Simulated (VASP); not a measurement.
# Hf2N (P1) in VASP: relaxation of cell and atoms with PBEsol

Aim: the relaxation of cell and atoms of Hf2N with PBEsol.

Everything below comes from runs of VASP 6.6.1. Logs are shortened: lines on timing, memory, paths and dates and some standing lists are left out, and cuts for length are marked.

## (1) The cell of the first run

The typed cell holds 6 atoms: a = 5.313 Å, b = 5.313 Å, c = 3.242 Å, α = 90.00°, β = 90.00°, γ = 90.00°.

## (2) Relaxation of cell and atoms, PBEsol

The input, INCAR:

```
SYSTEM = Hf2N
ALGO = Normal ; EDIFF = 1E-6
EDIFFG = -0.005 ; ENCUT = 600
GGA = PS ; IBRION = 2
ISIF = 3 ; ISMEAR = 0
LASPH = .TRUE. ; LCHARG = .FALSE.
LREAL = .FALSE. ; LWAVE = .FALSE.
NELM = 60 ; NSW = 100
PREC = Accurate ; SIGMA = 0.1
```

The input, KPOINTS:

```
k-points
0
G
  4 4 6
  0 0 0
```

The input, POSCAR:

```
Hf2N
1.0
    5.3131240200      0.0000000000      0.0000000000
    0.0000000000      5.3131240200      0.0000000000
    0.0000000000      0.0000000000      3.2420983900
Hf N
4 2
Direct
    0.3715028659      0.2769446033     -0.0113905106
    0.7061062572      0.7170145797     -0.0869319764
    0.8198685176      0.1783033763      0.4587697880
    0.1888798726      0.8022607137      0.4962981863
    0.0161016348     -0.0284754533     -0.0119800679
    0.4933816734      0.5219644430      0.5239981632
```

Potentials or basis: VASP PAW PBE potentials, release 64 (Hf_pv, N).

Launch:

```
> cat potpaw_PBE.64/Hf_pv/POTCAR potpaw_PBE.64/N/POTCAR > POTCAR
> mpirun -np 1 vasp_std > vasp.out
```

OUTCAR:

```text
SYSTEM = Hf2N
   EDIFF = 1E-6
   EDIFFG = -0.005
   ENCUT = 600
   GGA = PS
   IBRION = 2
   ISIF = 3
   ISMEAR = 0
   LASPH = .TRUE.
   LREAL = .FALSE.
   NELM = 60
   NSW = 100
   PREC = Accurate

 ion  position               nearest neighbor table
   1  0.372  0.277  0.989-   6 2.09   6 2.26   5 2.49   3 2.88   2 2.95   3 2.98   4 3.14   4 3.16
                             3 3.34   4 3.36   4 3.38   3 3.44   2 3.47
   2  0.706  0.717  0.913-   6 1.99   5 2.14   6 2.50   3 2.92   4 2.93   1 2.95   3 3.08   4 3.10
                             4 3.22   3 3.28   4 3.37   3 3.42   1 3.47
   3  0.820  0.178  0.459-   5 2.15   5 2.29   6 2.53   4 2.80   1 2.88   2 2.92   1 2.98   2 3.08
                             2 3.28   1 3.34   2 3.42   1 3.44   4 3.85
   4  0.189  0.802  0.496-   5 2.05   5 2.09   6 2.20   3 2.80   2 2.93   2 3.10   1 3.14   1 3.16
                             2 3.22   1 3.36   2 3.37   1 3.38   3 3.85
   5  0.016  0.972  0.988-   4 2.05   4 2.09   2 2.14   3 2.15   3 2.29   1 2.49
   6  0.493  0.522  0.524-   2 1.99   1 2.09   4 2.20   1 2.26   2 2.50   3 2.53

  LATTYP: Found a simple tetragonal cell.
 ALAT       =     5.3131240200
 C/A-ratio  =     0.6102056677

  Lattice vectors:

 A1 = (   5.3131240200,   0.0000000000,   0.0000000000)
 A2 = (   0.0000000000,   5.3131240200,   0.0000000000)
 A3 = (   0.0000000000,   0.0000000000,   3.2420983900)

Analysis of symmetry for initial positions (statically):
=====================================================================
 Subroutine PRICEL returns:
 Original cell was already a primitive cell.

 Routine SETGRP: Setting up the symmetry group for a
 simple tetragonal supercell.

 Subroutine GETGRP returns: Found  1 space group operations
 (whereof  1 operations were pure point group operations)
 out of a pool of 16 trial point group operations.

The static configuration has the point symmetry C_1 .

Analysis of symmetry for dynamics (positions and initial velocities):
=====================================================================
 Subroutine PRICEL returns:
 Original cell was already a primitive cell.

 Routine SETGRP: Setting up the symmetry group for a
 simple tetragonal supercell.

 Subroutine GETGRP returns: Found  1 space group operations
 (whereof  1 operations were pure point group operations)
 out of a pool of 16 trial point group operations.

The dynamic configuration has the point symmetry C_1 .

 Subroutine INISYM returns: Found  1 space group operations
 (whereof  1 operations are pure point group operations),
 and found     1 'primitive' translations

----------------------------------------------------------------------------------------

                                     Primitive cell

  volume of cell :      91.5221

  direct lattice vectors                    reciprocal lattice vectors
     5.313124020  0.000000000  0.000000000     0.188213186  0.000000000  0.000000000
     0.000000000  5.313124020  0.000000000     0.000000000  0.188213186  0.000000000
     0.000000000  0.000000000  3.242098390     0.000000000  0.000000000  0.308442212

  length of vectors
     5.313124020  5.313124020  3.242098390     0.188213186  0.188213186  0.308442212

  position of ions in fractional coordinates (direct lattice)
     0.371502866  0.276944603  0.988609489
     0.706106257  0.717014580  0.913068024
     0.819868518  0.178303376  0.458769788
     0.188879873  0.802260714  0.496298186
     0.016101635  0.971524547  0.988019932
     0.493381673  0.521964443  0.523998163

  ion indices of the primitive-cell ions
   primitive index   ion index
                 1           1
                 2           2
                 3           3
                 4           4
                 5           5
                 6           6

----------------------------------------------------------------------------------------

 KPOINTS: k-points

Automatic generation of k-mesh.
 Grid dimensions read from file:
 generate k-points for:    4    4    6

 Generating k-lattice:

  Cartesian coordinates                     Fractional coordinates (reciprocal lattice)
     0.047053297  0.000000000  0.000000000     0.250000000  0.000000000  0.000000000
     0.000000000  0.047053297  0.000000000     0.000000000  0.250000000  0.000000000
     0.000000000  0.000000000  0.051407035     0.000000000  0.000000000  0.166666667

  Length of vectors
     0.047053297  0.047053297  0.051407035

  Shift w.r.t. Gamma in fractional coordinates (k-lattice)
     0.000000000  0.000000000  0.000000000

 Subroutine IBZKPT returns following result:
 ===========================================

 Found     52 irreducible k-points:

 Following reciprocal coordinates:
            Coordinates               Weight
  0.000000  0.000000  0.000000      1.000000
  0.250000  0.000000  0.000000      2.000000
  0.000000  0.250000  0.000000      2.000000
  0.500000  0.000000  0.000000      1.000000
  0.000000  0.500000  0.000000      1.000000
  0.250000  0.250000  0.000000      2.000000
[... 16 lines left out ...]
 -0.250000  0.500000  0.166667      2.000000
  0.500000 -0.250000  0.166667      2.000000
 [... further k-points ...]
   k-points           NKPTS =     52   k-points in BZ     NKDIM =     52   number of bands    NBANDS=     30
   number of dos      NEDOS =    301   number of ions     NIONS =      6
   total plane-waves  NPLWV =  49392
   dimension x,y,z NGX =    42 NGY =   42 NGZ =   28
   dimension x,y,z NGXF=    84 NGYF=   84 NGZF=   56
   ions per type =               4   2
   NGX,Y,Z   is equivalent  to a cutoff of  13.14, 13.14, 14.36 a.u.
   NGXF,Y,Z  is equivalent  to a cutoff of  26.28, 26.28, 28.72 a.u.
 SYSTEM =  Hf2N
   PREC   = accura    normal or accurate (medium, high low for compatibility)
   ISTART =      0    job   : 0-new  1-cont  2-samecut
   ICHARG =      2    charge: 1-file 2-atom 10-const
   ISPIN  =      1    spin polarized calculation?
   LNONCOLLINEAR =      F non collinear calculations
   LSORBIT =      F    spin-orbit coupling
   LASPH  =      T    aspherical Exc in radial PAW
   ENCUT  =  600.0 eV  44.10 Ry    6.64 a.u.  10.61 10.61  6.48*2*pi/ulx,y,z
   NELM   =     60;   NELMIN=  2; NELMDL= -5     # of ELM steps
   EDIFF  = 0.1E-05   stopping-criterion for ELM
   LREAL  =      F    real-space projection
   EDIFFG = -.5E-02   stopping-criterion for IOM
   NSW    =    100    number of steps for IOM
   IBRION =      2    ionic relax: 0-MD 1-quasi-New 2-CG
   NFREE  =      1    steps in history (QN), initial steepest desc. (CG)
   ISIF   =      3    stress and relaxation
   ISYM   =      2    0-nonsym 1-usesym 2-fastsym
   POTIM  = 0.5000    time-step for ionic-motion
   TEBEG  =    0.0;   TEEND  =   0.0 temperature during run
   PSTRESS=    0.0 pullay stress
   NELECT =      50.0000    total number of electrons
   NUPDOWN=      -1.0000    fix difference up-down
   EMIN   =  10.00;   EMAX   =-10.00  energy-range for DOS
   EFERMI =   0.00;   METHOD = LEGACY
   ISMEAR =     0;   SIGMA  =   0.10  broadening in eV -4-tet -1-fermi 0-gaus
   EFERMI_NEDOS =   21; number of points for ismear=-14 and -15
   IALGO  =     38    algorithm
   IMIX   =      4    mixing-type and parameters
     AMIX     =   0.40;   BMIX     =  1.00
     AMIX_MAG =   1.60;   BMIX_MAG =  1.00
  volume/ion in A,a.u.               =      15.25       102.94
  Fermi-wavevector in a.u.,A,eV,Ry     =   1.338308  2.529036 24.368970  1.791069
  Thomas-Fermi vector in A             =   2.466789
   LORBIT       =      0    0 simple, 1 ext, 2 COOP (PROOUT), +10 PAW based schemes
   GGA     = PS    functional components
   LHFCALC =     F    Hartree Fock is set to
   AEXX    =    0.0000 exact exchange contribution
   IVDW    =     0    specifies the selected vdW correction
   LEPSILON=     F    determine dielectric tensor
   LRPA    =     F    only Hartree local field effects (RPA)
 conjugate gradient relaxation of ions
 non-spin polarized calculation
 Gauss-broadening in eV      SIGMA  =   0.10
  energy-cutoff  :      600.00
  volume of cell :       91.52
 maximum number of plane-waves:      3075
   NGX = 21   NGY = 21   NGZ = 13

--------------------------------------- Ionic step        1  -------------------------------------------

 number of electron      49.9999998 magnetization

 Free energy of the ion-electron system (eV)
  ---------------------------------------------------
  ext. energy  EPLUGINS =         0.00000000
  ---------------------------------------------------
  free energy    TOTEN  =       -65.59628212 eV

  energy without entropy =      -65.57900542  energy(sigma->0) =      -65.58764377

------------------------ aborting loop because EDIFF is reached ----------------------------------------

  FORCE on cell =-STRESS in cart. coord.  units (eV):
  Direction    XX          YY          ZZ          XY          YZ          ZX
  --------------------------------------------------------------------------------------
  -------------------------------------------------------------------------------------
  Total        7.5821961      3.2964830      3.1933145      0.6776394      0.5199264      0.5722647
  in kB      132.7331791     57.7079072     55.9018502     11.8626879      9.1017810     10.0180100
  external PRESSURE =      82.1143122 kB  Pullay stress =       0.0000000 kB
[... 101 lines left out ...]
  FREE ENERGIE OF THE ION-ELECTRON SYSTEM (eV)
  ---------------------------------------------------
  free  energy   TOTEN  =       -66.6887430278 eV

  energy  without entropy=      -66.6694116486  energy(sigma->0) =      -66.67907734

[... ionic steps 4 to 35 ...]

--------------------------------------- Ionic step       36  -------------------------------------------

 number of electron      49.9999999 magnetization

------------------------ aborting loop because EDIFF is reached ----------------------------------------
[... 75 lines left out ...]
--------------------------------------- Ionic step       38  -------------------------------------------

 number of electron      49.9999999 magnetization

 Free energy of the ion-electron system (eV)
  ---------------------------------------------------
  ext. energy  EPLUGINS =         0.00000000
  ---------------------------------------------------
  free energy    TOTEN  =       -67.53184820 eV

  energy without entropy =      -67.52205999  energy(sigma->0) =      -67.52695409

 E-fermi :   5.8523     XC(G=0): -12.1878

 val. band max:        5.8414801804   @ k =   0.0000   0.0000   0.0000
 cond. band min:       5.8630304201   @ k =   0.0000   0.2500   0.0000
 fundamental gap:      0.0215502397
 Fermi energy:         5.8523000930

 k-point     1 :       0.0000    0.0000    0.0000
  band No.  band energies     occupation
      1     -25.2091      2.00000
      2     -24.6902      2.00000
      3     -24.6241      2.00000
      4     -24.6223      2.00000
      5     -24.3757      2.00000
      6     -24.2128      2.00000
[... 781 lines left out ...]
     29       8.7187      0.00000
     30       8.7190      0.00000

 [... further k-points ...]
[... 5 lines left out ...]
  --------------------------------------------------------------------------------------
  -------------------------------------------------------------------------------------
  Total       -0.0075996     -0.0147525     -0.0147642     -0.0011918      0.0019733      0.0014618
  in kB       -0.1352825     -0.2626121     -0.2628205     -0.0212151      0.0351280      0.0260213
  external PRESSURE =      -0.2202384 kB  Pullay stress =       0.0000000 kB
[... 21 lines left out ...]
  FREE ENERGIE OF THE ION-ELECTRON SYSTEM (eV)
  ---------------------------------------------------
  free  energy   TOTEN  =       -67.5318481969 eV

  energy  without entropy=      -67.5220599859  energy(sigma->0) =      -67.52695409

 reached required accuracy - stopping structural energy minimisation
```

Wall time 20 min (1 thread of Intel Xeon 6975P-C (Granite Rapids), shared host); peak memory 0.32 GiB.

Results:

```yaml
Free_energy: -67.5318 eV
Relaxed_volume: 15.00 Å³/atom
Relaxed_cell: a = 5.284 Å, b = 5.292 Å, c = 3.218 Å, α = 90.00°, β = 90.00°, γ = 90.00°
Space_group_after_relaxing_to_0.1_Å: P4_2/mnm (No. 136)
Energy_gained_by_relaxing: 322.6 meV/atom
Ionic_steps: 38
Pressure_after_relaxing: 0.0 GPa
Largest_force_after_relaxing: 0.004 eV/Å
Band_gap_on_the_k_mesh: zero (bands 25 and 26 overlap by 2.71 eV)
```

Forces on the atoms (eV/Å):
```
Hf   0.000 -0.002  0.003
Hf  -0.002  0.003 -0.002
Hf   0.002 -0.001 -0.003
Hf   0.002 -0.002  0.003
N   -0.001  0.000 -0.001
N    0.000  0.002  0.001
```

Step by step:
```
step  energy change (eV)  largest force (eV/Å)  pressure (GPa)  volume (Å³)
   1              0.0000                3.6501            8.21        91.52
   2             -0.8791                1.1800          -19.40       102.23
   3             -1.0925                1.5277          -13.09        98.56
   4             -1.6384                1.8826            8.29        87.02
   5             -1.7839                1.3813            0.07        90.28
   6             -1.9128                0.3917            1.17        89.43
   7             -1.9146                0.3434            1.41        89.32
   8             -1.9221                0.1295           -1.97        90.77
   9             -1.9252                0.1277           -0.82        90.26
  10             -1.9281                0.0826            0.33        89.78
  11             -1.9283                0.0668            0.09        89.88
  12             -1.9289                0.0379            0.02        89.91
  13             -1.9290                0.0452           -0.01        89.93
  14             -1.9292                0.0368            0.01        89.92
  15             -1.9294                0.0628            0.04        89.91
  16             -1.9296                0.0612            0.04        89.92
  17             -1.9299                0.0563            0.00        89.93
  18             -1.9304                0.0551           -0.06        89.97
  19             -1.9313                0.0764           -0.18        90.03
  20             -1.9319                0.1220           -0.42        90.15
  21             -1.9321                0.1208           -0.38        90.14
  22             -1.9326                0.1170           -0.25        90.09
  23             -1.9334                0.1096            0.00        89.99
  24             -1.9338                0.1115            0.48        89.78
  25             -1.9346                0.0858            0.28        89.87
  26             -1.9351                0.0596            0.05        89.97
  27             -1.9347                0.0853           -0.40        90.16
  28             -1.9352                0.0627           -0.06        90.02
  29             -1.9354                0.0426           -0.01        90.00
  30             -1.9355                0.0149            0.11        89.96
  31             -1.9356                0.0076           -0.05        90.02
  32             -1.9356                0.0080           -0.06        90.01
  33             -1.9356                0.0092           -0.02        90.00
  34             -1.9356                0.0091            0.00        90.00
  35             -1.9356                0.0085            0.01        90.01
  36             -1.9356                0.0082           -0.01        90.01
  37             -1.9356                0.0078           -0.02        90.01
  38             -1.9356                0.0042           -0.02        90.00
```

Final structure:
```xyz
6
Lattice="5.2845 -0.0005 -0.0003 0.0005 5.2922 0.0001 0.0002 -0.0002 3.2183" Properties=species:S:1:pos:R:3 pbc="T T T"
Hf    1.6382    1.5352    3.1475
Hf    3.8160    3.6996    3.1479
Hf    4.2803    1.0538    1.5388
Hf    1.1735    4.1815    1.5385
N     0.0852    5.2638    3.1480
N     2.7269    2.6174    1.5385
```

Caveat: the PAW data sets were made with another functional, which shifts forces and pressure a little; spin-orbit coupling is left out, which moves the levels of the heavy elements.

The gap in the log of VASP goes by the Fermi energy; the results here count the filled bands.